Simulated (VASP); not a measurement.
# NiO (P4_2/mmc) in VASP: further runs, part 2 of 2

VASP 6.6.1.

**3. Relaxation of shape and atoms at fixed volume, PBE (9.13 Å³/atom)**

This run uses another cell than the first one, of 9.13 Å³/atom.

File INCAR:

```
SYSTEM = NiO
PREC = Accurate ; ENCUT = 600
EDIFF = 1E-6 ; ISMEAR = 0
SIGMA = 0.1 ; LREAL = .False.
LASPH = .True. ; NELM = 100
ALGO = Normal ; ISIF = 4
LWAVE = .False. ; LCHARG = .False.
GGA = PE ; IBRION = 2
NSW = 50 ; EDIFFG = -0.01
```

File KPOINTS:

```
regular mesh
0
Gamma
  16 16 10
  0 0 0
```

File POSCAR:

```
NiO
1.0
    2.7228264033      0.0000000000      0.0000000000
    0.0000000000      2.7228264033      0.0000000000
    0.0000000000      0.0000000000      4.9255941752
Ni O
2 2
Direct
    0.0000000000      0.5000000000      0.5000000000
    0.5000000000      0.0000000000      0.0000000000
    0.0000000000      0.0000000000      0.2500000000
    0.0000000000      0.0000000000      0.7500000000
```

Potentials or basis: VASP PAW PBE potentials, release 64 (Ni, O).

Command:

```sh
cat potpaw_PBE.64/Ni/POTCAR potpaw_PBE.64/O/POTCAR > POTCAR
mpirun -np 1 vasp_std > vasp.out
```

OUTCAR:

```text
SYSTEM = NiO
   PREC = Accurate
   ENCUT = 600
   EDIFF = 1E-6
   ISMEAR = 0
   LREAL = .False.
   LASPH = .True.
   NELM = 100
   ISIF = 4
   GGA = PE
   IBRION = 2
   NSW = 50
   EDIFFG = -0.01

 ion  position               nearest neighbor table
   1  0.000  0.500  0.500-   3 1.84   4 1.84   3 1.84   4 1.84
   2  0.500  0.000  0.000-   3 1.84   4 1.84   3 1.84   4 1.84
   3  0.000  0.000  0.250-   1 1.84   2 1.84   1 1.84   2 1.84
   4  0.000  0.000  0.750-   1 1.84   2 1.84   1 1.84   2 1.84

  LATTYP: Found a simple tetragonal cell.
 ALAT       =     2.7228264033
 C/A-ratio  =     1.8090004450

  Lattice vectors:

 A1 = (   2.7228264033,   0.0000000000,   0.0000000000)
 A2 = (   0.0000000000,   2.7228264033,   0.0000000000)
 A3 = (   0.0000000000,   0.0000000000,   4.9255941752)

Analysis of symmetry for initial positions (statically):
=====================================================================
 Subroutine PRICEL returns:
 Original cell was already a primitive cell.

 Routine SETGRP: Setting up the symmetry group for a
 simple tetragonal supercell.

 Subroutine GETGRP returns: Found 16 space group operations
 (whereof  8 operations were pure point group operations)
 out of a pool of 16 trial point group operations.

The static configuration has the point symmetry D_2h.
 The point group associated with its full space group is D_4h.

Analysis of symmetry for dynamics (positions and initial velocities):
=====================================================================
 Subroutine PRICEL returns:
 Original cell was already a primitive cell.

 Routine SETGRP: Setting up the symmetry group for a
 simple tetragonal supercell.

 Subroutine GETGRP returns: Found 16 space group operations
[... 132 lines left out ...]
   LORBIT       =      0    0 simple, 1 ext, 2 COOP (PROOUT), +10 PAW based schemes
   GGA     = PE    functional components
   LHFCALC =     F    Hartree Fock is set to
   AEXX    =    0.0000 exact exchange contribution
   IVDW    =     0    specifies the selected vdW correction
   LEPSILON=     F    determine dielectric tensor
   LRPA    =     F    only Hartree local field effects (RPA)
 conjugate gradient relaxation of ions
 non-spin polarized calculation
 Gauss-broadening in eV      SIGMA  =   0.10
  energy-cutoff  :      600.00
  volume of cell :       36.52
 maximum number of plane-waves:      1240
 NGX is ok and might be reduce to    24
   NGX = 11   NGY = 11   NGZ = 19

--------------------------------------- Ionic step        1  -------------------------------------------

 number of electron      32.0000003 magnetization

 Free energy of the ion-electron system (eV)
  ---------------------------------------------------
  ext. energy  EPLUGINS =         0.00000000
  ---------------------------------------------------
  free energy    TOTEN  =       -24.04259597 eV

  energy without entropy =      -24.03565780  energy(sigma->0) =      -24.03912688

------------------------ aborting loop because EDIFF is reached ----------------------------------------

  FORCE on cell =-STRESS in cart. coord.  units (eV):
  Direction    XX          YY          ZZ          XY          YZ          ZX
  --------------------------------------------------------------------------------------
  -------------------------------------------------------------------------------------
  Total        4.6855386      4.6855386      5.5187589      0.0000000      0.0000000      0.0000000
  in kB      205.5756018    205.5756018    242.1327142      0.0000000      0.0000000      0.0000000
  external PRESSURE =     217.7613060 kB  Pullay stress =       0.0000000 kB
[... 63 lines left out ...]
--------------------------------------- Ionic step        3  -------------------------------------------

 number of electron      31.9999996 magnetization

 Free energy of the ion-electron system (eV)
  ---------------------------------------------------
  ext. energy  EPLUGINS =         0.00000000
  ---------------------------------------------------
  free energy    TOTEN  =       -24.04730108 eV

  energy without entropy =      -24.03982455  energy(sigma->0) =      -24.04356281

 E-fermi :   7.9579     XC(G=0): -12.4852

 val. band max:        7.9547806233   @ k =   0.5000   0.2500   0.0000
 cond. band min:       7.9590185740   @ k =   0.4375   0.3125   0.0000
 fundamental gap:      0.0042379508
 Fermi energy:         7.9579424941

 k-point     1 :       0.0000    0.0000    0.0000
  band No.  band energies     occupation
      1     -13.6617      2.00000
      2     -12.0279      2.00000
      3      -1.9080      2.00000
      4       1.5002      2.00000
      5       1.5002      2.00000
      6       3.7259      2.00000
[... 541 lines left out ...]
     19      12.1845      0.00000
     20      15.0974      0.00000

 [... further k-points ...]

------------------------ aborting loop because EDIFF is reached ----------------------------------------

  FORCE on cell =-STRESS in cart. coord.  units (eV):
  Direction    XX          YY          ZZ          XY          YZ          ZX
  --------------------------------------------------------------------------------------
  -------------------------------------------------------------------------------------
  Total        4.7126589      4.7126589      4.7233288      0.0000000      0.0000000      0.0000000
  in kB      206.7654917    206.7654917    207.2336289      0.0000000      0.0000000      0.0000000
  external PRESSURE =     206.9215374 kB  Pullay stress =       0.0000000 kB
[... 19 lines left out ...]
  FREE ENERGIE OF THE ION-ELECTRON SYSTEM (eV)
  ---------------------------------------------------
  free  energy   TOTEN  =       -24.0473010822 eV

  energy  without entropy=      -24.0398245468  energy(sigma->0) =      -24.04356281

 reached required accuracy - stopping structural energy minimisation
```

OSZICAR:

```text
N       E                     dE             d eps       ncg     rms          rms(c)
DAV:   1     0.278551088966E+03    0.27855E+03   -0.17864E+04 10888   0.239E+03
DAV:   2     0.378147649672E+01   -0.27477E+03   -0.25385E+03 11276   0.434E+02
DAV:   3    -0.287315500280E+02   -0.32513E+02   -0.31363E+02 11572   0.173E+02
DAV:   4    -0.296604865419E+02   -0.92894E+00   -0.92462E+00 11420   0.301E+01
[... 23 lines left out ...]
DAV:   2    -0.240482875537E+02    0.21785E-02   -0.40475E-03 12976   0.956E-01    0.266E-01
DAV:   3    -0.240473404502E+02    0.94710E-03   -0.70020E-04 15988   0.468E-01    0.598E-02
DAV:   4    -0.240473179770E+02    0.22473E-04   -0.21683E-04 14776   0.333E-01    0.381E-02
DAV:   5    -0.240473015427E+02    0.16434E-04   -0.68912E-05 12880   0.174E-01    0.123E-02
DAV:   6    -0.240473010822E+02    0.46044E-06   -0.79577E-06 14656   0.276E-02
   3 F= -.24047301E+02 E0= -.24043563E+02  d E =-.470511E-02
```

Run time: 2.4 min. Hardware: 1 thread of Intel Xeon 6975P-C (Granite Rapids), shared host; peak memory 0.33 GiB.

Results:

```
Free energy               : -24.0473 eV
Energy gained by relaxing : 1.2 meV/atom
Ionic steps               : 3
Pressure after relaxing   : 20.7 GPa
Band gap on the k mesh    : zero (bands 16 and 17 overlap by 0.38 eV)
```

The path:
| step | energy change (eV) | largest force (eV/Å) | pressure (GPa) | volume (Å³) |
| --- | --- | --- | --- | --- |
| 1 | 0.0000 | 0.0000 | 21.78 | 36.52 |
| 2 | -0.0039 | 0.0000 | 21.15 | 36.52 |
| 3 | -0.0047 | 0.0000 | 20.69 | 36.52 |

Final structure:
```cif
data_structure
_symmetry_space_group_name_H-M 'P 1'
_symmetry_Int_Tables_number 1
_cell_length_a 2.7076
_cell_length_b 2.7076
_cell_length_c 4.9810
_cell_angle_alpha 90.000
_cell_angle_beta 90.000
_cell_angle_gamma 90.000
_cell_volume 36.52
loop_
_atom_site_label
_atom_site_type_symbol
_atom_site_fract_x
_atom_site_fract_y
_atom_site_fract_z
_atom_site_occupancy
Ni1 Ni 0.00000 0.50000 0.50000 1
Ni2 Ni 0.50000 0.00000 0.00000 1
O1 O 0.00000 0.00000 0.25000 1
O2 O 0.00000 0.00000 0.75000 1
```

Levels at points of the mesh, in eV from the Fermi level:
| k point | band 14 | band 15 | band 16 | band 17 | band 18 | band 19 |
| --- | --- | --- | --- | --- | --- | --- |
| (0.00, 0.00, 0.00) | -1.42 | -1.36 | -1.23 | 1.61 | 1.61 | 3.13 |
| (0.50, 0.00, 0.00) | -1.07 | -0.73 | -0.18 | 1.15 | 1.19 | 3.96 |
| (0.50, 0.50, 0.00) | -1.53 | -0.48 | 0.23 | 0.23 | 2.22 | 2.36 |
| (0.00, 0.00, 0.50) | -1.30 | -0.63 | -0.63 | 0.83 | 0.83 | 4.98 |
| (0.50, 0.00, 0.50) | -1.38 | -1.12 | -0.42 | 1.15 | 1.65 | 4.63 |
| (0.50, 0.50, 0.50) | -1.34 | -0.01 | -0.01 | 0.63 | 0.63 | 4.68 |

Caveat: the run has no spin polarisation; semilocal functionals often make such compounds metallic where correlation or magnetic order opens a gap, which also shifts bond lengths. With open d or f shells a metallic result of PBE can be an artefact of self-interaction; +U or a hybrid may open a gap.
